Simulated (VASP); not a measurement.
# SnTe (Fm-3m) in VASP: vibrations by perturbation theory with PBE

Aim: the vibrations by perturbation theory of SnTe with PBE.

Everything below comes from runs of VASP 6.6.1. Logs are shortened: lines on timing, memory, paths and dates and some standing lists are left out, and cuts for length are marked.

**1. The cell of the first run**

It takes space group Fm-3m (No. 225, cubic). The conventional cell has a = 6.302 Å, b = 6.302 Å, c = 6.302 Å, α = 90.00°, β = 90.00°, γ = 90.00°. Within 4.1 Å of Sn (site symmetry m-3m) lie 6 Te at 3.15 Å. Te (site symmetry m-3m) has 6 Sn at 3.15 Å within 4.1 Å.

**2. Vibrations by perturbation theory, PBE**

The input, INCAR:

```
PREC     = Accurate       # precision mode
ENCUT    = 500            # plane-wave cutoff, eV
EDIFF    = 1E-8           # SCF threshold, eV
ISMEAR   = 0              # smearing method
SIGMA    = 0.01           # smearing width, eV
LREAL    = F              # projectors in reciprocal space
LASPH    = T              # aspherical terms in the spheres
NELM     = 120            # most SCF steps
ALGO     = Normal         # electronic algorithm
ISIF     = 2              # what is computed and relaxed
LWAVE    = F              # write WAVECAR
LCHARG   = F              # write CHGCAR
GGA      = PE             # functional
IBRION   = 8              # ionic algorithm
NSW      = 1              # ionic steps
GGA_COMPAT= F
```

The input, KPOINTS:

```
Automatic mesh
0
Gamma
  10 10 10
```

The input, POSCAR:

```
SnTe
1.0
    0.0000000000      3.1508500000      3.1508500000
    3.1508500000      0.0000000000      3.1508500000
    3.1508500000      3.1508500000      0.0000000000
Sn Te
1 1
Direct
    0.0000000000      0.0000000000      0.0000000000
    0.5000000000      0.5000000000      0.5000000000
```

Potentials or basis: VASP PAW PBE potentials, release 64 (Sn_d, Te).

Launch:

```bash
$ cat potpaw_PBE.64/Sn_d/POTCAR potpaw_PBE.64/Te/POTCAR > POTCAR
$ mpirun -np 1 vasp_std > vasp.out
```

OUTCAR:

```text
PREC = Accurate
   ENCUT = 500
   EDIFF = 1E-8
   ISMEAR = 0
   LREAL = F
   LASPH = T
   NELM = 120
   ISIF = 2
   GGA = PE
   IBRION = 8
   NSW = 1

 ion  position               nearest neighbor table
   1  0.000  0.000  0.000-   2 3.15   2 3.15   2 3.15   2 3.15   2 3.15   2 3.15
   2  0.500  0.500  0.500-   1 3.15   1 3.15   1 3.15   1 3.15   1 3.15   1 3.15

  LATTYP: Found a face centered cubic cell.
 ALAT       =     6.3017000000

  Lattice vectors:

 A1 = (   0.0000000000,   3.1508500000,   3.1508500000)
 A2 = (   3.1508500000,   0.0000000000,   3.1508500000)
 A3 = (   3.1508500000,   3.1508500000,   0.0000000000)

Analysis of symmetry for initial positions (statically):
=====================================================================
 Subroutine PRICEL returns:
 Original cell was already a primitive cell.

 Routine SETGRP: Setting up the symmetry group for a
 face centered cubic supercell.

 Subroutine GETGRP returns: Found 48 space group operations
 (whereof 48 operations were pure point group operations)
 out of a pool of 48 trial point group operations.

The static configuration has the point symmetry O_h .

Analysis of symmetry for dynamics (positions and initial velocities):
=====================================================================
 Subroutine PRICEL returns:
 Original cell was already a primitive cell.

 Routine SETGRP: Setting up the symmetry group for a
 face centered cubic supercell.

 Subroutine GETGRP returns: Found 48 space group operations
 (whereof 48 operations were pure point group operations)
 out of a pool of 48 trial point group operations.

The dynamic configuration has the point symmetry O_h .

 Subroutine INISYM returns: Found 48 space group operations
 (whereof 48 operations are pure point group operations),
 and found     1 'primitive' translations

----------------------------------------------------------------------------------------

                                     Primitive cell

  volume of cell :      62.5624

  direct lattice vectors                    reciprocal lattice vectors
     0.000000000  3.150850000  3.150850000    -0.158687338  0.158687338  0.158687338
     3.150850000  0.000000000  3.150850000     0.158687338 -0.158687338  0.158687338
     3.150850000  3.150850000  0.000000000     0.158687338  0.158687338 -0.158687338

  length of vectors
     4.455974803  4.455974803  4.455974803     0.274854533  0.274854533  0.274854533

  position of ions in fractional coordinates (direct lattice)
     0.000000000  0.000000000  0.000000000
     0.500000000  0.500000000  0.500000000

  ion indices of the primitive-cell ions
   primitive index   ion index
                 1           1
                 2           2

----------------------------------------------------------------------------------------

 KPOINTS: Automatic mesh

Automatic generation of k-mesh.
 Grid dimensions read from file:
 generate k-points for:   10   10   10

 Generating k-lattice:

  Cartesian coordinates                     Fractional coordinates (reciprocal lattice)
    -0.015868734  0.015868734  0.015868734     0.100000000  0.000000000  0.000000000
     0.015868734 -0.015868734  0.015868734     0.000000000  0.100000000  0.000000000
     0.015868734  0.015868734 -0.015868734     0.000000000  0.000000000  0.100000000

  Length of vectors
     0.027485453  0.027485453  0.027485453

  Shift w.r.t. Gamma in fractional coordinates (k-lattice)
     0.000000000  0.000000000  0.000000000

 Subroutine IBZKPT returns following result:
 ===========================================

 Found     47 irreducible k-points:

 Following reciprocal coordinates:
            Coordinates               Weight
  0.000000  0.000000  0.000000      1.000000
  0.100000  0.000000  0.000000      8.000000
  0.200000  0.000000  0.000000      8.000000
  0.300000  0.000000  0.000000      8.000000
  0.400000  0.000000  0.000000      8.000000
  0.500000  0.000000  0.000000      4.000000
[... 16 lines left out ...]
  0.300000  0.300000  0.000000      6.000000
  0.400000  0.300000  0.000000     24.000000
 [... further k-points ...]
   k-points           NKPTS =     47   k-points in BZ     NKDIM =     47   number of bands    NBANDS=     14
   number of dos      NEDOS =    301   number of ions     NIONS =      2
   total plane-waves  NPLWV =  32768
   dimension x,y,z NGX =    32 NGY =   32 NGZ =   32
[... 27 lines left out ...]
   EMIN   =  10.00;   EMAX   =-10.00  energy-range for DOS
   EFERMI =   0.00;   METHOD = LEGACY
   ISMEAR =     0;   SIGMA  =   0.01  broadening in eV -4-tet -1-fermi 0-gaus
   EFERMI_NEDOS =   21; number of points for ismear=-14 and -15
   IALGO  =     38    algorithm
   IMIX   =      4    mixing-type and parameters
     AMIX     =   0.40;   BMIX     =  1.00
     AMIX_MAG =   1.60;   BMIX_MAG =  1.00
  volume/ion in A,a.u.               =      31.28       211.10
  Fermi-wavevector in a.u.,A,eV,Ry     =   1.119387  2.115336 17.048485  1.253028
  Thomas-Fermi vector in A             =   2.256026
   LORBIT       =      0    0 simple, 1 ext, 2 COOP (PROOUT), +10 PAW based schemes
   GGA     = PE    functional components
   LHFCALC =     F    Hartree Fock is set to
   AEXX    =    0.0000 exact exchange contribution
   IVDW    =     0    specifies the selected vdW correction
   LEPSILON=     F    determine dielectric tensor
   LRPA    =     F    only Hartree local field effects (RPA)
 non-spin polarized calculation
 Gauss-broadening in eV      SIGMA  =   0.01
  energy-cutoff  :      500.00
  volume of cell :       62.56
 maximum number of plane-waves:      1639
   NGX = 17   NGY = 17   NGZ = 17

--------------------------------------- Ionic step        1  -------------------------------------------

 number of electron      20.0000011 magnetization

 Free energy of the ion-electron system (eV)
  ---------------------------------------------------
  ext. energy  EPLUGINS =         0.00000000
  ---------------------------------------------------
  free energy    TOTEN  =        -7.54252528 eV

  energy without entropy =       -7.54252528  energy(sigma->0) =       -7.54252528

 E-fermi :   7.0158     XC(G=0):  -9.4943

 val. band max:        6.9705042834   @ k =   0.5000   0.0000   0.0000
 cond. band min:       7.0661954884   @ k =   0.5000   0.0000   0.0000
 fundamental gap:      0.0956912050
 Fermi energy:         7.0157711178

 k-point     1 :       0.0000    0.0000    0.0000
  band No.  band energies     occupation
      1     -14.9458      2.00000
      2     -14.9458      2.00000
      3     -14.9400      2.00000
      4     -14.9400      2.00000
      5     -14.9400      2.00000
      6      -5.8463      2.00000
      7       2.2809      2.00000
      8       4.8131      2.00000
      9       4.8131      2.00000
     10       4.8131      2.00000
     11      10.3085      0.00000
     12      10.3085      0.00000
     13      10.3085      0.00000
     14      11.7080      0.00000
[... 377 lines left out ...]
      1     -14.9585      2.00000
      2     -14.9428      2.00000
      3     -14.9424      2.00000
      4     -14.9319      2.00000
      5     -14.9315      2.00000
      6      -4.6562      2.00000
      7       0.0638      2.00000
      8       2.9917      2.00000
      9       3.5572      2.00000
     10       3.7684      2.00000
     11       9.6663      0.00000
     12      10.8183      0.00000
     13      10.9179      0.00000
     14      11.2896      0.00000

 [... further k-points ...]

------------------------ aborting loop because EDIFF is reached ----------------------------------------

  FORCE on cell =-STRESS in cart. coord.  units (eV):
  Direction    XX          YY          ZZ          XY          YZ          ZX
  --------------------------------------------------------------------------------------
  -------------------------------------------------------------------------------------
  Total        0.8847539      0.8847539      0.8847539      0.0000000      0.0000000     -0.0000000
  in kB       22.6579132     22.6579132     22.6579132      0.0000000      0.0000000     -0.0000000
  external PRESSURE =      22.6579132 kB  Pullay stress =       0.0000000 kB

 VOLUME and BASIS-vectors are now :
 -----------------------------------------------------------------------------
  energy-cutoff  :      500.00
  volume of cell :       62.56
      direct lattice vectors                 reciprocal lattice vectors
     0.000000000  3.150850000  3.150850000    -0.158687338  0.158687338  0.158687338
     3.150850000  0.000000000  3.150850000     0.158687338 -0.158687338  0.158687338
     3.150850000  3.150850000  0.000000000     0.158687338  0.158687338 -0.158687338

 POSITION                                       TOTAL-FORCE (eV/Angst)
 -----------------------------------------------------------------------------------
      0.00000      0.00000      0.00000         0.000000     -0.000000      0.000000
      3.15085      3.15085      3.15085        -0.000000      0.000000     -0.000000
 -----------------------------------------------------------------------------------
    total drift:                                0.000000     -0.000000     -0.000000

  FREE ENERGIE OF THE ION-ELECTRON SYSTEM (eV)
  ---------------------------------------------------
  free  energy   TOTEN  =        -7.5425252790 eV

  energy  without entropy=       -7.5425252790  energy(sigma->0) =       -7.54252528

[... ionic steps 2 to 3 ...]

--------------------------------------- Ionic step        4  -------------------------------------------

------------------------ aborting loop because EDIFF is reached ----------------------------------------

[... ionic steps 5 to 6 ...]

--------------------------------------- Ionic step        7  -------------------------------------------

 Free energy of the ion-electron system (eV)
  ---------------------------------------------------
  ---------------------------------------------------
  free energy    TOTEN  =        -0.04806820 eV

  energy without entropy =       -0.04806820

------------------------ aborting loop because EDIFF is reached ----------------------------------------

 INTERNAL STRAIN TENSOR  FOR ION    2  DIRECTION 1   (eV/Angst):
 -----------------------------------------------------------------------------
    -0.00364  0.00000 -0.00000
    -0.00000  0.00758  0.00000
     0.00000  0.00000  0.00758

 INTERNAL STRAIN TENSOR FOR ION    2 for displacements in x,y,z  (eV/Angst):
          X           Y           Z          XY          YZ          ZX
  --------------------------------------------------------------------------------
  x     0.00000     0.00000     0.00000     0.00000     0.00000     0.00000
  y     0.00000     0.00000     0.00000     0.00000     0.00000     0.00000
  z     0.00000     0.00000     0.00000     0.00000     0.00000     0.00000

 SECOND DERIVATIVES (NOT SYMMETRIZED)
 ------------------------------------
               1X          1Y          1Z          2X          2Y          2Z
  1X    -0.141365    0.000000    0.000000    0.141365    0.000000    0.000000
  1Y     0.000000   -0.141365    0.000000    0.000000    0.141365    0.000000
  1Z     0.000000    0.000000   -0.141365    0.000000    0.000000    0.141365
  2X     0.109480    0.000000    0.000000   -0.109480    0.000000    0.000000
  2Y     0.000000    0.109480    0.000000    0.000000   -0.109480    0.000000
  2Z     0.000000    0.000000    0.109480    0.000000    0.000000   -0.109480

 Eigenvectors and eigenvalues of the dynamical matrix
 ----------------------------------------------------

   1 f  =    0.709034 THz     4.454991 2PiTHz   23.650825 cm-1     2.932327 meV
             X         Y         Z           dx          dy          dz
      0.000000  0.000000  0.000000     0.000000    0.761962    0.000000
      3.150850  3.150850  3.150850     0.000000   -0.647621    0.000000
[... 21 lines left out ...]
   6 f/i=    0.044650 THz     0.280542 2PiTHz    1.489351 cm-1     0.184656 meV
             X         Y         Z           dx          dy          dz
      0.000000  0.000000  0.000000     0.000000    0.000000   -0.647621
      3.150850  3.150850  3.150850     0.000000    0.000000   -0.761962

--------------------------------------------------------------------------------------------------------

 ELASTIC MODULI CONTR FROM IONIC RELAXATION (kBar)
 Direction    XX          YY          ZZ          XY          YZ          ZX
 --------------------------------------------------------------------------------
 XX           0.0000      0.0000      0.0000      0.0000      0.0000      0.0000
 YY           0.0000      0.0000      0.0000      0.0000      0.0000      0.0000
 ZZ           0.0000      0.0000      0.0000      0.0000      0.0000      0.0000
 XY           0.0000      0.0000      0.0000      0.0000      0.0000      0.0000
 YZ           0.0000      0.0000      0.0000      0.0000      0.0000      0.0000
 ZX           0.0000      0.0000      0.0000      0.0000      0.0000      0.0000
 --------------------------------------------------------------------------------
```

Run time: 4.4 min. Hardware: 1 thread of Intel Xeon 8481C, shared host; peak memory 0.37 GiB.

What came out:

* Highest phonon frequency at Γ, LO-TO splitting left out: 24 cm⁻¹

Phonon frequencies in cm⁻¹ (negative: imaginary):
```tsv
q point	frequencies
(0.000, 0.000, 0.000)	-1 -1 -1 24 24 24
```

Caveat: the cell stands under pressure or tension, which shifts response properties; spin-orbit coupling is left out, which moves the levels of the heavy elements.
